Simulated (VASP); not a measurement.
# LiBe16 (a cell with a defect) in VASP: single point with r2SCAN

Aim: the single point of LiBe16 (a cell with a defect) with r2SCAN.

All numbers are computed with VASP 6.6.1; they aren't measurements. Logs are shortened: lines on timing, memory, paths and dates and some standing lists are left out, and cuts for length are marked.

## 1. The cell of the first run

The cell holds a defect, 17 atoms: a = 4.580 Å, b = 3.966 Å, c = 7.177 Å, α = 90.00°, β = 90.00°, γ = 90.00°.

## 2. Single point, r2SCAN

POSCAR

```
LiBe16
1.0
   -2.2900000000     -3.9663960000      0.0000000000
    3.4350000000     -1.9831980000      0.0000000000
    0.0000000000      0.0000000000      7.1768600000
Be Li
16 1
Direct
    0.7482902725      0.4921361642     -0.0165880343
    0.5013460025      0.3295209158      0.2238341001
    0.7171011545      0.4677943650      0.4548085096
    0.5026276969      0.3687995417      0.7244657134
    0.4997798452      0.0050086886      0.0122943739
    0.2525758766      0.8423254024      0.2525674181
    0.4981336200     -0.0341560438      0.5115698230
    0.2842489923      0.8673167954      0.7815438785
    0.2555417667      0.4915969857     -0.0129872953
   -0.0014315112      0.3490316854      0.2292600106
    0.2797356646      0.4555670078      0.4564997785
    0.0084483325      0.2683638083      0.7591127596
    0.0022595857     -0.0147183548      0.0065754383
    0.7452584947      0.8425758233      0.2487837299
   -0.0078133647      0.0656504789      0.4765175857
    0.7210096637      0.8787630655      0.7793426373
    0.0009976231      0.6674391723      0.6182995070
```

INCAR.step1

```
ALGO = Normal
EDIFF = 1E-4
ENCUT = 520
GGA = PE
ISMEAR = 0
LASPH = T
LCHARG = F
LREAL = Auto
LWAVE = T
NBANDS = 32
NELM = 80
PREC = Accurate
SIGMA = 0.1
```

INCAR.step2

```
ALGO = Normal
EDIFF = 1E-7
ENCUT = 520
ISIF = 2
ISMEAR = 0
ISTART = 1
LASPH = T
LCHARG = F
LMIXTAU = T
LREAL = Auto
LWAVE = F
METAGGA = R2SCAN
NBANDS = 32
NELM = 80
PREC = Accurate
SIGMA = 0.1
```

KPOINTS

```
k-points
0
Gamma
  5 5 3
```

Potentials or basis: VASP PAW PBE potentials, release 64 (Be, Li_sv).

Launch:

```
> cat potpaw_PBE.64/Be/POTCAR potpaw_PBE.64/Li_sv/POTCAR > POTCAR
> cp INCAR.step1 INCAR
> mpirun -np 1 vasp_std > vasp.out
> cp INCAR.step2 INCAR
> mpirun -np 1 vasp_std > vasp.out
```

OUTCAR:

```text
EDIFF = 1E-7
   ENCUT = 520
   ISIF = 2
   ISMEAR = 0
   ISTART = 1
   LASPH = T
   LREAL = Auto
   METAGGA = R2SCAN
   NELM = 80
   PREC = Accurate

 ion  position               nearest neighbor table
   1  0.748  0.492  0.983-  16 2.12   2 2.16  10 2.18  12 2.19   4 2.23   5 2.25   9 2.26  13 2.28
                             9 2.32  13 2.33   5 2.34  14 2.36
   2  0.501  0.330  0.224-   5 1.99   3 2.01  11 2.02   9 2.14   1 2.16  14 2.24   6 2.25  10 2.28
                            10 2.30  14 2.33   6 2.34
   3  0.717  0.468  0.455-  17 1.92  11 2.00   2 2.01  15 2.04  14 2.10  10 2.12   4 2.21   7 2.25
                             7 2.27
   4  0.503  0.369  0.724-  11 2.20   3 2.21   7 2.21  16 2.22   1 2.23   9 2.25   8 2.25   8 2.26
                            16 2.29  12 2.31  12 2.36
   5  0.500  0.005  0.012-   2 1.99   8 2.00  16 2.02  14 2.14   6 2.16   9 2.24   1 2.25  13 2.28
                            13 2.30   9 2.33   1 2.34
   6  0.253  0.842  0.253-  11 2.12   5 2.16  13 2.18  15 2.19   7 2.23   2 2.25  14 2.26  10 2.28
                            14 2.32  10 2.33   2 2.34   9 2.36
   7  0.498  0.966  0.512-  16 2.20   8 2.21   4 2.21  11 2.22   6 2.23   3 2.25  14 2.25   3 2.27
                            11 2.29  15 2.31  15 2.36
   8  0.284  0.867  0.782-  17 1.92  16 2.00   5 2.00  12 2.04   9 2.10  13 2.12   7 2.21   4 2.25
                             4 2.26
   9  0.256  0.492  0.987-   8 2.10   2 2.14  10 2.17  12 2.18   5 2.24   4 2.25   1 2.26  13 2.28
                             1 2.32  13 2.32   5 2.33   6 2.36
  10  0.999  0.349  0.229-  15 2.10  11 2.12   3 2.12  13 2.15   9 2.17   1 2.18   2 2.28  14 2.28
                             6 2.28   2 2.30  14 2.32   6 2.33
  11  0.280  0.456  0.456-  17 1.92   3 2.00   2 2.02  15 2.04  10 2.12   6 2.12   4 2.20   7 2.22
                             7 2.29
  12  0.008  0.268  0.759-  17 1.88  16 2.04   8 2.04  13 2.10   9 2.18  15 2.18   1 2.19   4 2.31
                             4 2.36
  13  0.002  0.985  0.007-  12 2.10   8 2.12  16 2.12  10 2.15  14 2.17   6 2.18   9 2.28   5 2.28
                             1 2.28   5 2.30   9 2.32   1 2.33
  14  0.745  0.843  0.249-   3 2.10   5 2.14  13 2.17  15 2.18   2 2.24   7 2.25   6 2.26  10 2.28
                             6 2.32  10 2.32   2 2.33   1 2.36
  15  0.992  0.066  0.477-  17 1.88  11 2.04   3 2.04  10 2.10  14 2.18  12 2.18   6 2.19   7 2.31
                             7 2.36
  16  0.721  0.879  0.779-  17 1.92   8 2.00   5 2.02  12 2.04  13 2.12   1 2.12   7 2.20   4 2.22
                             4 2.29
  17  0.001  0.667  0.618-  12 1.88  15 1.88  16 1.92   8 1.92  11 1.92   3 1.92

  LATTYP: Found a simple orthorhombic cell.
 ALAT       =     3.9663962620
 B/A-ratio  =     1.1547004875
 C/A-ratio  =     1.8094157835

  Lattice vectors:

 A1 = (  -3.4350000000,   1.9831980000,   0.0000000000)
 A2 = (  -2.2900000000,  -3.9663960000,   0.0000000000)
 A3 = (   0.0000000000,   0.0000000000,   7.1768600000)

[... 169 lines left out ...]
   EMIN   =  10.00;   EMAX   =-10.00  energy-range for DOS
   EFERMI =   0.00;   METHOD = LEGACY
   ISMEAR =     0;   SIGMA  =   0.10  broadening in eV -4-tet -1-fermi 0-gaus
   EFERMI_NEDOS =   21; number of points for ismear=-14 and -15
   IALGO  =     38    algorithm
   IMIX   =      4    mixing-type and parameters
     AMIX     =   0.40;   BMIX     =  1.00
     AMIX_MAG =   1.60;   BMIX_MAG =  1.00
  volume/ion in A,a.u.               =       7.67        51.75
  Fermi-wavevector in a.u.,A,eV,Ry     =   1.056085  1.995711 15.174786  1.115315
  Thomas-Fermi vector in A             =   2.191307
   LORBIT       =      0    0 simple, 1 ext, 2 COOP (PROOUT), +10 PAW based schemes
   METAGGA = R2SCAN    functional components
   LHFCALC =     F    Hartree Fock is set to
   AEXX    =    0.0000 exact exchange contribution
   IVDW    =     0    specifies the selected vdW correction
   LEPSILON=     F    determine dielectric tensor
   LRPA    =     F    only Hartree local field effects (RPA)
 non-spin polarized calculation
 Gauss-broadening in eV      SIGMA  =   0.10
  energy-cutoff  :      520.00
  volume of cell :      130.38
 maximum number of plane-waves:      3529
 NGX is ok and might be reduce to    36

 number of electron      34.9999998 magnetization

 Free energy of the ion-electron system (eV)
  ---------------------------------------------------
  ext. energy  EPLUGINS =         0.00000000
  ---------------------------------------------------
  free energy    TOTEN  =       -66.11414026 eV

  energy without entropy =      -66.10647645  energy(sigma->0) =      -66.11030836

 E-fermi :   7.3561     XC(G=0): -11.3209

 val. band max:        7.3555685724   @ k =  -0.4000   0.2000   0.0000
 cond. band min:       7.3907690795   @ k =   0.0000   0.0000   0.3333
 fundamental gap:      0.0352005070
 Fermi energy:         7.3560838935

 k-point     1 :       0.0000    0.0000    0.0000
  band No.  band energies     occupation
      1     -41.0902      2.00000
      2      -4.8548      2.00000
      3      -2.8066      2.00000
      4      -2.3024      2.00000
      5       0.6150      2.00000
      6       0.8212      2.00000
[... 757 lines left out ...]
     28      12.3448      0.00000
     29      13.0037      0.00000

 [... further k-points ...]

 [bands above 29 left out]

------------------------ aborting loop because EDIFF is reached ----------------------------------------

  FORCE on cell =-STRESS in cart. coord.  units (eV):
  Direction    XX          YY          ZZ          XY          YZ          ZX
  --------------------------------------------------------------------------------------
  -------------------------------------------------------------------------------------
  Total        8.4900832      8.0067436     14.5931019      0.2428705     -1.1728386      0.5734543
  in kB      104.3341551     98.3944221    179.3338094      2.9846225    -14.4129477      7.0471471
  external PRESSURE =     127.3541289 kB  Pullay stress =       0.0000000 kB

 VOLUME and BASIS-vectors are now :
 -----------------------------------------------------------------------------
  energy-cutoff  :      520.00
  volume of cell :      130.38
      direct lattice vectors                 reciprocal lattice vectors
    -2.290000000 -3.966396000  0.000000000    -0.109170306 -0.189088533  0.000000000
     3.435000000 -1.983198000  0.000000000     0.218340611 -0.126059022  0.000000000
     0.000000000  0.000000000  7.176860000     0.000000000  0.000000000  0.139336702

 POSITION                                       TOTAL-FORCE (eV/Angst)
 -----------------------------------------------------------------------------------
     -0.02310     -3.94402      7.05781         0.008333      0.012246     -0.005520
     -0.01618     -2.64204      1.60643         0.008616     -0.002588     -0.016149
     -0.03529     -3.77204      3.26410        -0.023747      0.034493     -0.008574
      0.11581     -2.72502      5.19939         0.004295     -0.008028     -0.018026
     -1.12729     -1.99226      0.08824        -0.005720      0.001266      0.013345
      2.31499     -2.67231      1.81264        -0.005402     -0.015837     -0.000190
[... 9 lines left out ...]
      1.36744     -4.60257      5.59323         0.033786      0.021587      0.025722
      2.29037     -1.32762      4.43745        -0.017257      0.006018      0.023402
 -----------------------------------------------------------------------------------
    total drift:                               -0.018915      0.009561      0.021758

  FREE ENERGIE OF THE ION-ELECTRON SYSTEM (eV)
  ---------------------------------------------------
  free  energy   TOTEN  =       -66.1141402625 eV

  energy  without entropy=      -66.1064764541  energy(sigma->0) =      -66.11030836
```

Wall time 12 min (1 thread of Intel Xeon Platinum 8488C (Sapphire Rapids), shared host); peak memory 0.3 GiB.

Results:

| Quantity | Value |
| --- | --- |
| Free energy | -66.1141 eV |
| Largest force | 0.048 eV/Å |
| Band gap on the k mesh | zero (an odd number of electrons rules out a gap without spin polarisation) |

Forces on the atoms (eV/Å):
```
Be   0.008  0.012 -0.006
Be   0.009 -0.003 -0.016
Be  -0.024  0.034 -0.009
Be   0.004 -0.008 -0.018
Be  -0.006  0.001  0.013
Be  -0.005 -0.016  0.000
Be  -0.002  0.008  0.016
Be   0.027 -0.038  0.007
Be   0.021  0.019 -0.018
Be  -0.001 -0.021 -0.010
Be  -0.033 -0.018 -0.028
Be  -0.027  0.027 -0.009
Be   0.002  0.018  0.008
Be  -0.019 -0.021  0.016
Be   0.029 -0.025  0.004
Be   0.034  0.022  0.026
Li  -0.017  0.006  0.023
```

Caveat: the cutoff is under 1.25 times the usual one of these potentials, so pressure, stress and relaxed cells hold a basis-set (Pulay) error; the PAW data sets were made with another functional, which shifts forces and pressure a little.

The gap in the log of VASP goes by the Fermi energy; the results here count the filled bands.